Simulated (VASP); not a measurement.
**CoO: single point with PBE+U**

The system is CoO.

```xyz
4
Lattice="3.1976 0.0000 0.0000 -1.5988 2.7692 0.0000 0.0000 0.0000 5.2287" Properties=species:S:1:pos:R:3 pbc="T T T"
Co    0.0000    0.0000    0.0182
Co    0.0000    1.8462    2.6319
O     0.0000    0.0000    1.9430
O     0.0000    1.8462    4.5571
```

- Program: VASP 6.6.1
- Task: single point
- Functional: PBE
- Potentials or basis: VASP PAW PBE potentials, release 64 (Co, O)
- Cutoff: 520 eV
- k mesh: 12 × 12 × 8
- Occupations: gaussian, width 0.02 eV
- Spin: no spin polarisation
- Hubbard terms: Co d U = 3.32 eV

The pressure is -16.4 GPa and the largest force is 0.045 eV/Å. The band gap on the k mesh is zero (bands 15 and 16 overlap by 1.42 eV).

Forces in eV/Å, atoms in the order of the input:
```
Co   0.000  0.000 -0.042
Co   0.000  0.000 -0.038
O    0.000  0.000  0.035
O    0.000  0.000  0.045
```

Stress tensor (GPa, compression positive):
```
-18.59   0.00   0.00
  0.00 -18.59   0.00
  0.00   0.00 -12.01
```

Levels at points of the mesh, in eV from the Fermi level:
```csv
k point,band 12,band 13,band 14,band 15,band 16,band 17,band 18,band 19
"(0.00, 0.00, 0.00)",-1.68,-0.98,0.41,0.41,0.50,1.32,1.41,1.41
"(0.50, 0.00, 0.00)",-1.70,-1.08,-0.87,-0.54,-0.38,0.33,0.63,6.11
"(0.00, 0.00, 0.50)",-1.95,0.10,0.10,0.90,0.90,0.90,0.90,3.03
"(0.50, 0.00, 0.50)",-1.62,-1.08,-1.08,0.11,0.11,0.14,0.14,5.96
```

Eigenvalues of the final occupation matrices:
```csv
site,spin,trace,eigenvalues
site 1 d,1,3.71,0.62 0.62 0.62 0.92 0.92
site 1 d,2,3.71,0.62 0.62 0.62 0.92 0.92
site 2 d,1,3.71,0.62 0.62 0.62 0.92 0.92
site 2 d,2,3.71,0.62 0.62 0.62 0.92 0.92
```

It took 66 s on 1 thread of Intel(R) Xeon(R) Platinum 8488C (Sapphire Rapids), with other jobs on the host, peak memory 0.25 GiB.

Caveat: the cell stands under tension; the run has no spin polarisation; U without spin polarisation on a metal has little footing. Spin polarisation is off, so any magnetic state and its effect on volume and gap are missing.
